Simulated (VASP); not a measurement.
# Li2O (Fm-3m) in VASP: G0W0 quasiparticle levels with PBE

Aim: the G0W0 quasiparticle levels of Li2O with PBE.

Program: VASP 6.6.1. These are calculated values, not measurements. Logs are shortened: lines on timing, memory, paths and dates and some standing lists are left out, and cuts for length are marked.

## 1. The cell of the first run

It takes space group Fm-3m (No. 225, cubic). Conventional cell: a = 4.573 Å, b = 4.573 Å, c = 4.573 Å, α = 90.00°, β = 90.00°, γ = 90.00°. Within 2.6 Å of Li (site symmetry -43m) lie 4 O at 1.98 Å and 6 Li at 2.29 Å. O (site symmetry m-3m) has 8 Li at 1.98 Å within 2.6 Å.

## 2. G0W0 quasiparticle levels, PBE

The input, POSCAR:

```
Li2O
1.0
    0.0000000000      2.2863695397      2.2863695397
    2.2863695397      0.0000000000      2.2863695397
    2.2863695397      2.2863695397      0.0000000000
Li O
2 1
Direct
    0.7500000000      0.7500000000      0.7500000000
    0.2500000000      0.2500000000      0.2500000000
    0.0000000000      0.0000000000      0.0000000000
```

The input, INCAR.step1:

```
SYSTEM = Li2O
ALGO = Normal
EDIFF = 1E-8
ENCUT = 500
GGA = PE
ISMEAR = 0
LASPH = .True.
LCHARG = .False.
LREAL = .False.
LWAVE = .True.
NELM = 80
PREC = Accurate
SIGMA = 0.01
```

The input, INCAR.step2:

```
SYSTEM = Li2O
ALGO = Exact
EDIFF = 1E-8
ENCUT = 500
GGA = PE
ISMEAR = 0
ISTART = 1
LASPH = .True.
LCHARG = .False.
LOPTICS = .True.
LREAL = .False.
LWAVE = .True.
NBANDS = 181
NELM = 1
PREC = Accurate
SIGMA = 0.01
```

The input, INCAR.step3:

```
SYSTEM = Li2O
ALGO = EVGW0
EDIFF = 1E-8
ENCUT = 500
ENCUTGW = 200
GGA = PE
ISMEAR = 0
ISTART = 1
LASPH = .True.
LCHARG = .False.
LREAL = .False.
LWAVE = .False.
NBANDS = 181
NBANDSGW = 12
NELMGW = 1
NOMEGA = 96
OMEGAMAX = 20
PREC = Accurate
PRECFOCK = Fast
SIGMA = 0.01
```

The input, KPOINTS:

```
k-points
0
Gamma
  6 6 6
  0 0 0
```

Potentials or basis: VASP PAW PBE potentials, release 64 (Li_GW, O_GW).

Started as:

```sh
cat potpaw_PBE.64/Li_GW/POTCAR potpaw_PBE.64/O_GW/POTCAR > POTCAR
cp INCAR.step1 INCAR
mpirun -np 1 vasp_std > vasp.out
cp INCAR.step2 INCAR
mpirun -np 1 vasp_std > vasp.out
cp INCAR.step3 INCAR
mpirun -np 1 vasp_std > vasp.out
```

OUTCAR:

```text
SYSTEM = Li2O
   EDIFF = 1E-8
   ENCUT = 500
   ENCUTGW = 200
   GGA = PE
   ISMEAR = 0
   ISTART = 1
   LASPH = .True.
   LREAL = .False.
   NELMGW = 1
   PREC = Accurate
   PRECFOCK = Fast

 ion  position               nearest neighbor table
   1  0.750  0.750  0.750-   3 1.98   3 1.98   3 1.98   3 1.98   2 2.29   2 2.29   2 2.29   2 2.29
                             2 2.29   2 2.29
   2  0.250  0.250  0.250-   3 1.98   3 1.98   3 1.98   3 1.98   1 2.29   1 2.29   1 2.29   1 2.29
                             1 2.29   1 2.29
   3  0.000  0.000  0.000-   1 1.98   1 1.98   1 1.98   1 1.98   2 1.98   2 1.98   2 1.98   2 1.98

  LATTYP: Found a face centered cubic cell.
 ALAT       =     4.5727390794

  Lattice vectors:

 A1 = (   0.0000000000,   2.2863695397,   2.2863695397)
 A2 = (   2.2863695397,   0.0000000000,   2.2863695397)
 A3 = (   2.2863695397,   2.2863695397,   0.0000000000)

Analysis of symmetry for initial positions (statically):
=====================================================================
 Subroutine PRICEL returns:
 Original cell was already a primitive cell.

 Routine SETGRP: Setting up the symmetry group for a
 face centered cubic supercell.

 Subroutine GETGRP returns: Found 48 space group operations
 (whereof 48 operations were pure point group operations)
 out of a pool of 48 trial point group operations.

The static configuration has the point symmetry O_h .

Analysis of symmetry for dynamics (positions and initial velocities):
=====================================================================
 Subroutine PRICEL returns:
 Original cell was already a primitive cell.

 Routine SETGRP: Setting up the symmetry group for a
 face centered cubic supercell.

 Subroutine GETGRP returns: Found 48 space group operations
 (whereof 48 operations were pure point group operations)
 out of a pool of 48 trial point group operations.

The dynamic configuration has the point symmetry O_h .

 Subroutine INISYM returns: Found 48 space group operations
 (whereof 48 operations are pure point group operations),
 and found     1 'primitive' translations

----------------------------------------------------------------------------------------

                                     Primitive cell

  volume of cell :      23.9039

  direct lattice vectors                    reciprocal lattice vectors
     0.000000000  2.286369540  2.286369540    -0.218687308  0.218687308  0.218687308
     2.286369540  0.000000000  2.286369540     0.218687308 -0.218687308  0.218687308
     2.286369540  2.286369540  0.000000000     0.218687308  0.218687308 -0.218687308

  length of vectors
     3.233414812  3.233414812  3.233414812     0.378777529  0.378777529  0.378777529

  position of ions in fractional coordinates (direct lattice)
     0.750000000  0.750000000  0.750000000
     0.250000000  0.250000000  0.250000000
     0.000000000  0.000000000  0.000000000

  ion indices of the primitive-cell ions
   primitive index   ion index
                 1           1
                 2           2
                 3           3

----------------------------------------------------------------------------------------

 KPOINTS: k-points

Automatic generation of k-mesh.
 Grid dimensions read from file:
 generate k-points for:    6    6    6

 Generating k-lattice:

  Cartesian coordinates                     Fractional coordinates (reciprocal lattice)
    -0.036447885  0.036447885  0.036447885     0.166666667  0.000000000  0.000000000
     0.036447885 -0.036447885  0.036447885     0.000000000  0.166666667  0.000000000
     0.036447885  0.036447885 -0.036447885     0.000000000  0.000000000  0.166666667

  Length of vectors
     0.063129588  0.063129588  0.063129588

  Shift w.r.t. Gamma in fractional coordinates (k-lattice)
     0.000000000  0.000000000  0.000000000

 Subroutine IBZKPT returns following result:
 ===========================================

 Found     16 irreducible k-points:

 Following reciprocal coordinates:
            Coordinates               Weight
  0.000000  0.000000  0.000000      1.000000
  0.166667  0.000000  0.000000      8.000000
  0.333333  0.000000  0.000000      8.000000
  0.500000  0.000000  0.000000      4.000000
  0.166667  0.166667  0.000000      6.000000
  0.333333  0.166667  0.000000     24.000000
[... 8 lines left out ...]
 -0.333333  0.333333  0.166667     24.000000
 -0.333333  0.500000  0.166667     12.000000
   k-points           NKPTS =     16   k-points in BZ     NKDIM =    216   number of bands    NBANDS=    181
   number of dos      NEDOS =    301   number of ions     NIONS =      3
   total plane-waves  NPLWV =  13824
   dimension x,y,z NGX =    24 NGY =   24 NGZ =   24
   dimension x,y,z NGXF=    48 NGYF=   48 NGZF=   48
   ions per type =               2   1
   NGX,Y,Z   is equivalent  to a cutoff of  12.34, 12.34, 12.34 a.u.
   NGXF,Y,Z  is equivalent  to a cutoff of  24.68, 24.68, 24.68 a.u.
 SYSTEM =  Li2O
   PREC   = accura    normal or accurate (medium, high low for compatibility)
   ISTART =      1    job   : 0-new  1-cont  2-samecut
   ICHARG =      0    charge: 1-file 2-atom 10-const
   ISPIN  =      1    spin polarized calculation?
   LNONCOLLINEAR =      F non collinear calculations
   LSORBIT =      F    spin-orbit coupling
   LASPH  =      T    aspherical Exc in radial PAW
   ENCUT  =  500.0 eV  36.75 Ry    6.06 a.u.   5.90  5.90  5.90*2*pi/ulx,y,z
   NELM   =     60;   NELMIN=  2; NELMDL=  0     # of ELM steps
   EDIFF  = 0.1E-07   stopping-criterion for ELM
   LREAL  =      F    real-space projection
   EDIFFG = 0.1E-06   stopping-criterion for IOM
   NSW    =      0    number of steps for IOM
   IBRION =     -1    ionic relax: 0-MD 1-quasi-New 2-CG
   NFREE  =      0    steps in history (QN), initial steepest desc. (CG)
   ISIF   =      0    stress and relaxation
   ISYM   =      3    0-nonsym 1-usesym 2-fastsym
   POTIM  = 0.5000    time-step for ionic-motion
   TEBEG  =    0.0;   TEEND  =   0.0 temperature during run
   PSTRESS=    0.0 pullay stress
   NELECT =       8.0000    total number of electrons
   NUPDOWN=      -1.0000    fix difference up-down
   EMIN   =  10.00;   EMAX   =-10.00  energy-range for DOS
   EFERMI =   0.00;   METHOD = LEGACY
   ISMEAR =     0;   SIGMA  =   0.01  broadening in eV -4-tet -1-fermi 0-gaus
   EFERMI_NEDOS =   21; number of points for ismear=-14 and -15
   IALGO  =     38    algorithm
   IMIX   =      4    mixing-type and parameters
     AMIX     =   0.40;   BMIX     =  1.00
     AMIX_MAG =   1.60;   BMIX_MAG =  1.00
  volume/ion in A,a.u.               =       7.97        53.77
  Fermi-wavevector in a.u.,A,eV,Ry     =   1.136619  2.147899 17.577417  1.291904
  Thomas-Fermi vector in A             =   2.273324
   LORBIT       =      0    0 simple, 1 ext, 2 COOP (PROOUT), +10 PAW based schemes
   GGA     = PE    functional components
   LHFCALC =     T    Hartree Fock is set to
   PRECFOCK=fast      Normal, Fast or Accurate (Low or Medium for compatibility)
   ENCUT4O =  -1.0   cutoff for four orbital integrals eV
   NKREDX  =     1    reduce k-point grid by
   NKREDY  =     1    reduce k-point grid by
   NKREDZ  =     1    reduce k-point grid by
   AEXX    =    1.0000 exact exchange contribution
   HFSCREEN=    0.0000 screening length (either q_TF or 0.3 A-1)
   HFSCREENC=   0.0000 screening length for correlation (either q_TF or 0.3 A-1)
   ENCUTFOCK=  -1.0 apply spherical cutoff to Coloumb kernel
   IVDW    =     0    specifies the selected vdW correction
   LEPSILON=     F    determine dielectric tensor
   LRPA    =     F    only Hartree local field effects (RPA)
   LRPAFORCE           =     F    calculate RPA forces
   ENCUTGW             = 200.0    cutoff for response function in eV
   ENCUTGWSOFT         = 160.0    soft cutoff for Coulomb kernel in GW response function in eV
   ENCUTLF             =  -1.0    cutoff for local field effects
   NELMGW              =     1    number of iterations in solving QP/BSE equation
   NELMHF              =     1    number of iterations in the inner HF iteration
   NKREDLFX            =     1    NKREDLFY  =   1   NKREDLFZ  =   1
 non-spin polarized calculation
 Gauss-broadening in eV      SIGMA  =   0.01
  energy-cutoff  :      500.00
  volume of cell :       23.90
 maximum number of plane-waves:       620
  NGX = 14; NGY = 14; NGZ = 14
   NGX = 11   NGY = 11   NGZ = 11
 maximum number of plane-waves:       169

 QP shifts <psi_nk| G(iteration)W_0 |psi_nk>: iteration 1
 for sc-GW calculations column KS-energies equals QP-energies in previous step
 and V_xc(KS)=  KS-energies - (<T + V_ion + V_H > + <T+V_H+V_ion>^1  + <V_x>^1)

 k-point   1 :       0.0000    0.0000    0.0000
  band No.  KS-energies  QP-energies   sigma(KS)   V_xc(KS)     V^pw_x(r,r')   Z            occupation Imag(sigma)

      1     -17.7554     -20.1351     -22.4046     -18.9989     -30.5857       0.6988       2.0000       1.0557
      2      -2.2051      -3.7844     -21.1059     -19.0486     -24.6458       0.7676       2.0000       0.0539
      3      -2.2051      -3.7844     -21.1059     -19.0486     -24.6458       0.7676       2.0000       0.0539
      4      -2.2051      -3.7844     -21.1059     -19.0486     -24.6458       0.7676       2.0000       0.0539
      5       3.3019       4.2371      -8.2713      -9.3959      -4.8683       0.8315       0.0000      -0.0439
      6       9.9293      11.3825      -6.4737      -8.2077      -2.5648       0.8381       0.0000      -0.0535
      7       9.9293      11.3825      -6.4737      -8.2077      -2.5648       0.8381       0.0000      -0.0535
      8       9.9293      11.3825      -6.4737      -8.2077      -2.5648       0.8381       0.0000      -0.0535
      9      17.1733      17.8803      -6.3503      -7.3026      -1.2426       0.7423       0.0000      -0.4696
     10      17.1733      17.8803      -6.3503      -7.3026      -1.2426       0.7423       0.0000      -0.4696
     11      17.1733      17.8803      -6.3503      -7.3026      -1.2426       0.7423       0.0000      -0.4696
     12      19.4805      20.5779      -7.6156      -8.9066      -2.8632       0.8500       0.0000      -0.5806

 k-point   2 :       0.1667    0.0000    0.0000
  band No.  KS-energies  QP-energies   sigma(KS)   V_xc(KS)     V^pw_x(r,r')   Z            occupation Imag(sigma)
[... 225 lines left out ...]
      1     -17.4304     -19.7767     -22.8153     -19.5667     -31.0281       0.7223       2.0000       1.0642
      2      -3.9912      -5.7652     -18.2139     -15.8828     -21.6891       0.7610       2.0000       0.0643
      3      -3.7835      -5.6531     -19.1803     -16.7095     -22.8687       0.7567       2.0000       0.0654
      4      -3.6839      -5.4767     -19.2053     -16.8383     -22.8387       0.7574       2.0000       0.0640
      5       4.3333       5.3169      -8.5434      -9.7326      -5.2383       0.8271       0.0000      -0.0450
      6       9.4011      10.8179      -8.3792     -10.1539      -4.1537       0.7983       0.0000      -0.0797
      7      11.9537      13.5236     -10.0531     -12.0460      -5.3798       0.7878       0.0000      -0.1736
      8      12.5913      14.1239     -10.5808     -12.5406      -5.7553       0.7820       0.0000      -0.2215
      9      14.9575      16.1756      -6.9108      -8.4281      -2.4853       0.8028       0.0000      -0.1228
     10      18.1602      19.5328      -6.7934      -8.4792      -2.0432       0.8142       0.0000      -0.3056
     11      20.2986      21.9314      -8.2917     -10.2002      -3.1605       0.8556       0.0000      -0.7840
     12      22.2890      24.1481      -6.7417      -9.0731      -2.0308       0.7974       0.0000      -0.3484
```

Run time: 7.3 min. Hardware: 1 thread of Intel Xeon Platinum 8124M at 3.00GHz (Skylake/Cascade Lake), shared host; peak memory 0.73 GiB.

Results:

```
Quasiparticle gap                                   : 7.47 eV
Least direct quasiparticle gap                      : 8.02 eV
Band gap of the starting levels on the mesh         : 5.04 eV
Least direct gap of the starting levels on the mesh : 5.51 eV
```

Caveat: the k points lie up to 0.40 Å⁻¹ apart; bands, screening cutoff and mesh are small and nothing is extrapolated, so the quasiparticle values aren't converged.
